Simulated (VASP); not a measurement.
Runs of VASP 6.6.1 on Ca. The structure is that of space group P6_3/mmc (No. 194), or close to it. The cells are those of the table. This isn't the form of Ca at room conditions, which is fcc.

```tsv
task	cell	gap on the mesh (eV)	pressure (GPa)
single point	a = 3.718, b = 3.718, c = 12.373 Å, angles 90.0, 90.0, 120.0°, 4 atoms	none	2.0
relaxation of cell and atoms	relaxed to 2 GPa from a = 3.958, b = 3.958, c = 12.869 Å, angles 90.0, 90.0, 120.0°, 4 atoms	none	2.0
single point	a = 3.628, b = 3.628, c = 12.082 Å, angles 90.0, 90.0, 120.0°, 4 atoms	none	(a)
relaxation of cell and atoms	relaxed from a = 3.958, b = 3.958, c = 12.869 Å, angles 90.0, 90.0, 120.0°, 4 atoms	none	0.0
single point	a = 3.503, b = 3.503, c = 11.431 Å, angles 90.0, 90.0, 120.0°, 4 atoms	none	8.0
```

Alike in all rows: level PBEsol; potentials or basis VASP PAW PBE potentials, release 64 (Ca_sv); no spin polarisation; k mesh 5 × 5 × 2; cutoff (eV) 500; smearing methfessel-paxton 0.02 eV.

**Question.** Fill in the values left out.

**Answer.** (a) 4.0.

Caveats: all runs use coarse meshes; the PAW data sets were made with another functional, which shifts forces and pressure a little; the cell is relaxed towards a set pressure, so the run minimises the enthalpy, not the energy (at least some runs).

A gap of «none» marks levels without a gap at the run's occupations.

Wall times with 4 atoms in the input: PBEsol single point (3 runs), 31 to 37 s each; PBEsol cell relaxation (2 runs), 9.3 to 22 min each. They ran on one MPI rank of various AMD EPYC and Intel Xeon processors. Launch command: `mpirun -np 1 vasp_std > vasp.out`. This isn't a like-for-like benchmark. The hosts were shared, so the times are rough.
